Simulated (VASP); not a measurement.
# BaH2 (P6_3/mmc) in VASP: single point with LDA

Aim: the single point of BaH2 with LDA.

All numbers are computed with VASP 6.6.1; they aren't measurements. Logs are shortened: lines on timing, memory, paths and dates and some standing lists are left out, and cuts for length are marked.

## (1) The cell of the first run

The structure is hexagonal, space group P6_3/mmc (No. 194). Conventional cell: a = 4.102 Å, b = 4.102 Å, c = 5.118 Å, α = 90.00°, β = 90.00°, γ = 120.00°. Within 3.1 Å of Ba (site symmetry -6m2) lie 11 H at 2.37 to 2.69 Å. H (site symmetry -6m2) has 5 Ba at 2.37 to 2.56 Å and 6 H at 2.69 Å within 3.1 Å. Within 3.4 Å of H (site symmetry -3m) lie 8 H at 2.56 to 2.69 Å and 6 Ba at 2.69 Å.

## (2) Single point, LDA

The input, INCAR:

```
SYSTEM = BaH2
ALGO = Normal ; EDIFF = 1E-6
ENCUT = 500 ; GGA_COMPAT = .False.
ISIF = 2 ; ISMEAR = 0
LASPH = .True. ; LCHARG = .False.
LREAL = .False. ; LWAVE = .False.
NBANDS = 21 ; NELM = 120
PREC = Accurate ; SIGMA = 0.02
```

The input, KPOINTS:

```
k-points
0
Gamma
  9 9 6
  0 0 0
```

The input, POSCAR:

```
BaH2
1.0
    4.1024483507      0.0000000000      0.0000000000
   -2.0512241753      3.5528244894      0.0000000000
    0.0000000000      0.0000000000      5.1177028683
Ba H
2 4
Direct
    0.6666666667      0.3333333333      0.7500000000
    0.3333333333      0.6666666667      0.2500000000
    0.3333333333      0.6666666667      0.7500000000
    0.6666666667      0.3333333333      0.2500000000
    0.0000000000      0.0000000000      0.5000000000
    0.0000000000      0.0000000000      0.0000000000
```

Potentials or basis: VASP PAW LDA potentials, release 64 (Ba_sv, H).

Launch:

```console
$ cat potpaw_LDA.64/Ba_sv/POTCAR potpaw_LDA.64/H/POTCAR > POTCAR
$ mpirun -np 1 vasp_std > vasp.out
```

OUTCAR:

```text
SYSTEM = BaH2
   EDIFF = 1E-6
   ENCUT = 500
   ISIF = 2
   ISMEAR = 0
   LASPH = .True.
   LREAL = .False.
   NELM = 120
   PREC = Accurate

 ion  position               nearest neighbor table
   1  0.667  0.333  0.750-   3 2.37   3 2.37   3 2.37   4 2.56   4 2.56   5 2.69   6 2.69   5 2.69
                             6 2.69   5 2.69   6 2.69   2 3.49   2 3.49   2 3.49   2 3.49   2 3.49
   2  0.333  0.667  0.250-   4 2.37   4 2.37   4 2.37   3 2.56   3 2.56   5 2.69   6 2.69   6 2.69
                             5 2.69   6 2.69   5 2.69   1 3.49   1 3.49   1 3.49   1 3.49   1 3.49
   3  0.333  0.667  0.750-   1 2.37   1 2.37   1 2.37   2 2.56   2 2.56
   4  0.667  0.333  0.250-   2 2.37   2 2.37   2 2.37   1 2.56   1 2.56
   5  0.000  0.000  0.500-   1 2.69   2 2.69   2 2.69   1 2.69   1 2.69   2 2.69
   6  0.000  0.000  0.000-   1 2.69   2 2.69   2 2.69   1 2.69   1 2.69   2 2.69

  LATTYP: Found a hexagonal cell.
 ALAT       =     4.1024483507
 C/A-ratio  =     1.2474752711

  Lattice vectors:

 A1 = (   4.1024483507,   0.0000000000,   0.0000000000)
 A2 = (  -2.0512241753,   3.5528244894,   0.0000000000)
 A3 = (   0.0000000000,   0.0000000000,   5.1177028683)

Analysis of symmetry for initial positions (statically):
=====================================================================
 Subroutine PRICEL returns:
 Original cell was already a primitive cell.

 Routine SETGRP: Setting up the symmetry group for a
 hexagonal supercell.

 Subroutine GETGRP returns: Found 24 space group operations
 (whereof 12 operations were pure point group operations)
 out of a pool of 24 trial point group operations.

The static configuration has the point symmetry D_3d.
 The point group associated with its full space group is D_6h.

Analysis of symmetry for dynamics (positions and initial velocities):
=====================================================================
 Subroutine PRICEL returns:
 Original cell was already a primitive cell.

 Routine SETGRP: Setting up the symmetry group for a
 hexagonal supercell.

 Subroutine GETGRP returns: Found 24 space group operations
 (whereof 12 operations were pure point group operations)
 out of a pool of 24 trial point group operations.

The dynamic configuration has the point symmetry D_3d.
 The point group associated with its full space group is D_6h.

 Subroutine INISYM returns: Found 24 space group operations
 (whereof 12 operations are pure point group operations),
 and found     1 'primitive' translations

----------------------------------------------------------------------------------------

                                     Primitive cell

  volume of cell :      74.5919

  direct lattice vectors                    reciprocal lattice vectors
     4.102448351  0.000000000  0.000000000     0.243756877  0.140733099  0.000000000
    -2.051224175  3.552824489  0.000000000     0.000000000  0.281466198  0.000000000
     0.000000000  0.000000000  5.117702868     0.000000000  0.000000000  0.195400168

  length of vectors
     4.102448351  4.102448351  5.117702868     0.281466198  0.281466198  0.195400168

  position of ions in fractional coordinates (direct lattice)
     0.666666667  0.333333333  0.750000000
     0.333333333  0.666666667  0.250000000
     0.333333333  0.666666667  0.750000000
     0.666666667  0.333333333  0.250000000
     0.000000000  0.000000000  0.500000000
     0.000000000  0.000000000  0.000000000

  ion indices of the primitive-cell ions
   primitive index   ion index
                 1           1
                 2           2
                 3           3
                 4           4
                 5           5
                 6           6

----------------------------------------------------------------------------------------

 KPOINTS: k-points

Automatic generation of k-mesh.
 Grid dimensions read from file:
 generate k-points for:    9    9    6

 Generating k-lattice:

  Cartesian coordinates                     Fractional coordinates (reciprocal lattice)
     0.027084097  0.015637011  0.000000000     0.111111111  0.000000000  0.000000000
     0.000000000  0.031274022  0.000000000     0.000000000  0.111111111  0.000000000
     0.000000000  0.000000000  0.032566695     0.000000000  0.000000000  0.166666667

  Length of vectors
     0.031274022  0.031274022  0.032566695

  Shift w.r.t. Gamma in fractional coordinates (k-lattice)
     0.000000000  0.000000000  0.000000000

 Subroutine IBZKPT returns following result:
 ===========================================

 Found     48 irreducible k-points:

 Following reciprocal coordinates:
            Coordinates               Weight
  0.000000  0.000000  0.000000      1.000000
  0.111111  0.000000  0.000000      6.000000
  0.222222  0.000000  0.000000      6.000000
  0.333333  0.000000  0.000000      6.000000
  0.444444  0.000000  0.000000      6.000000
  0.111111  0.111111  0.000000      6.000000
[... 16 lines left out ...]
  0.333333  0.222222  0.166667     24.000000
  0.333333  0.333333  0.166667      4.000000
 [... further k-points ...]
   k-points           NKPTS =     48   k-points in BZ     NKDIM =     48   number of bands    NBANDS=     21
   number of dos      NEDOS =    301   number of ions     NIONS =      6
   total plane-waves  NPLWV =  36000
   dimension x,y,z NGX =    30 NGY =   30 NGZ =   40
   dimension x,y,z NGXF=    60 NGYF=   60 NGZF=   80
   ions per type =               2   4
   NGX,Y,Z   is equivalent  to a cutoff of  12.16, 12.16, 12.99 a.u.
   NGXF,Y,Z  is equivalent  to a cutoff of  24.31, 24.31, 25.99 a.u.
 SYSTEM =  BaH2
   PREC   = accura    normal or accurate (medium, high low for compatibility)
   ISTART =      0    job   : 0-new  1-cont  2-samecut
   ICHARG =      2    charge: 1-file 2-atom 10-const
   ISPIN  =      1    spin polarized calculation?
   LNONCOLLINEAR =      F non collinear calculations
   LSORBIT =      F    spin-orbit coupling
   LASPH  =      T    aspherical Exc in radial PAW
   ENCUT  =  500.0 eV  36.75 Ry    6.06 a.u.   7.48  7.48  9.33*2*pi/ulx,y,z
   NELM   =    120;   NELMIN=  2; NELMDL= -5     # of ELM steps
   EDIFF  = 0.1E-05   stopping-criterion for ELM
   LREAL  =      F    real-space projection
   EDIFFG = 0.1E-04   stopping-criterion for IOM
   NSW    =      0    number of steps for IOM
   IBRION =     -1    ionic relax: 0-MD 1-quasi-New 2-CG
   NFREE  =      0    steps in history (QN), initial steepest desc. (CG)
   ISIF   =      2    stress and relaxation
   ISYM   =      2    0-nonsym 1-usesym 2-fastsym
   POTIM  = 0.5000    time-step for ionic-motion
   TEBEG  =    0.0;   TEEND  =   0.0 temperature during run
   PSTRESS=    0.0 pullay stress
   NELECT =      24.0000    total number of electrons
   NUPDOWN=      -1.0000    fix difference up-down
   EMIN   =  10.00;   EMAX   =-10.00  energy-range for DOS
   EFERMI =   0.00;   METHOD = LEGACY
   ISMEAR =     0;   SIGMA  =   0.02  broadening in eV -4-tet -1-fermi 0-gaus
   EFERMI_NEDOS =   21; number of points for ismear=-14 and -15
   IALGO  =     38    algorithm
   IMIX   =      4    mixing-type and parameters
     AMIX     =   0.40;   BMIX     =  1.00
     AMIX_MAG =   1.60;   BMIX_MAG =  1.00
  volume/ion in A,a.u.               =      12.43        83.90
  Fermi-wavevector in a.u.,A,eV,Ry     =   1.121798  2.119891 17.121985  1.258430
  Thomas-Fermi vector in A             =   2.258454
   LORBIT       =      0    0 simple, 1 ext, 2 COOP (PROOUT), +10 PAW based schemes
   GGA     = CA    functional components
   LHFCALC =     F    Hartree Fock is set to
   AEXX    =    0.0000 exact exchange contribution
   IVDW    =     0    specifies the selected vdW correction
   LEPSILON=     F    determine dielectric tensor
   LRPA    =     F    only Hartree local field effects (RPA)
 non-spin polarized calculation
 Gauss-broadening in eV      SIGMA  =   0.02
  energy-cutoff  :      500.00
  volume of cell :       74.59
 maximum number of plane-waves:      1920
 NGX is ok and might be reduce to    30

 number of electron      23.9999998 magnetization

 Free energy of the ion-electron system (eV)
  ---------------------------------------------------
  ext. energy  EPLUGINS =         0.00000000
  ---------------------------------------------------
  free energy    TOTEN  =       -20.83745983 eV

  energy without entropy =      -20.83745983  energy(sigma->0) =      -20.83745983

 E-fermi :   3.0213     XC(G=0): -10.3445

 val. band max:        2.8892761884   @ k =   0.0000   0.0000   0.0000
 cond. band min:       4.3200851553   @ k =   0.3333   0.3333   0.5000
 fundamental gap:      1.4308089669
 Fermi energy:         3.0212731193

 k-point     1 :       0.0000    0.0000    0.0000
  band No.  band energies     occupation
      1     -24.2886      2.00000
      2     -23.5317      2.00000
      3     -10.8424      2.00000
      4      -9.2323      2.00000
      5      -9.2323      2.00000
      6      -8.4553      2.00000
[... 13 lines left out ...]
     20       9.0847      0.00000
     21       9.5187      0.00000

 k-point     2 :       0.1111    0.0000    0.0000
  band No.  band energies     occupation
      1     -24.2582      2.00000
      2     -23.5403      2.00000
      3     -10.7693      2.00000
      4      -9.3793      2.00000
      5      -9.2950      2.00000
      6      -8.6470      2.00000
[... 13 lines left out ...]
     20       9.6258      0.00000
     21       9.9502      0.00000

 k-point     3 :       0.2222    0.0000    0.0000
  band No.  band energies     occupation
      1     -24.1745      2.00000
      2     -23.5686      2.00000
      3     -10.5603      2.00000
      4      -9.7512      2.00000
      5      -9.4357      2.00000
      6      -9.0334      2.00000
[... 13 lines left out ...]
     20      10.6873      0.00000
     21      11.4830      0.00000
[... 457 lines left out ...]
 k-point    23 :       0.3333    0.2222    0.1667
  band No.  band energies     occupation
      1     -23.8824      2.00000
      2     -23.7325      2.00000
      3     -10.4869      2.00000
      4     -10.2057      2.00000
      5      -9.9510      2.00000
      6      -9.1735      2.00000
[... 13 lines left out ...]
     20      10.6212      0.00000
     21      11.2617      0.00000

 k-point    24 :       0.3333    0.3333    0.1667
  band No.  band energies     occupation
      1     -23.8014      2.00000
      2     -23.8014      2.00000
      3     -10.2929      2.00000
      4     -10.2360      2.00000
      5     -10.2360      2.00000
      6      -8.9244      2.00000
[... 13 lines left out ...]
     20      11.2815      0.00000
     21      11.2815      0.00000

 [... further k-points ...]

------------------------ aborting loop because EDIFF is reached ----------------------------------------

  FORCE on cell =-STRESS in cart. coord.  units (eV):
  Direction    XX          YY          ZZ          XY          YZ          ZX
  --------------------------------------------------------------------------------------
  -------------------------------------------------------------------------------------
  Total        7.0514793      7.0514793      7.3486165      0.0000000      0.0000000      0.0000000
  in kB      151.4603222    151.4603222    157.8425985      0.0000000      0.0000000      0.0000000
  external PRESSURE =     153.5877476 kB  Pullay stress =       0.0000000 kB

 VOLUME and BASIS-vectors are now :
 -----------------------------------------------------------------------------
  energy-cutoff  :      500.00
  volume of cell :       74.59
      direct lattice vectors                 reciprocal lattice vectors
     4.102448351  0.000000000  0.000000000     0.243756877  0.140733099  0.000000000
    -2.051224175  3.552824489  0.000000000     0.000000000  0.281466198  0.000000000
     0.000000000  0.000000000  5.117702868     0.000000000  0.000000000  0.195400168

 POSITION                                       TOTAL-FORCE (eV/Angst)
 -----------------------------------------------------------------------------------
      2.05122      1.18427      3.83828         0.000000     -0.000000      0.000000
     -0.00000      2.36855      1.27943        -0.000000     -0.000000      0.000000
     -0.00000      2.36855      3.83828        -0.000000      0.000000      0.000000
      2.05122      1.18427      1.27943         0.000000      0.000000      0.000000
      0.00000      0.00000      2.55885         0.000000      0.000000      0.000000
      0.00000      0.00000      0.00000         0.000000      0.000000      0.000000
 -----------------------------------------------------------------------------------
    total drift:                               -0.000000      0.000000     -0.000000

  FREE ENERGIE OF THE ION-ELECTRON SYSTEM (eV)
  ---------------------------------------------------
  free  energy   TOTEN  =       -20.8374598267 eV

  energy  without entropy=      -20.8374598267  energy(sigma->0) =      -20.83745983
```

Wall time 54 s (1 thread of Intel Xeon 8481C, shared host); peak memory 0.2 GiB.

Results:

* Free energy: -20.8375 eV
* Pressure: 15.4 GPa
* Band gap on the k mesh: 1.43 eV (least direct gap 2.00 eV)

Caveat: the cell stands under pressure; spin-orbit coupling is left out, which moves the levels of the heavy elements.
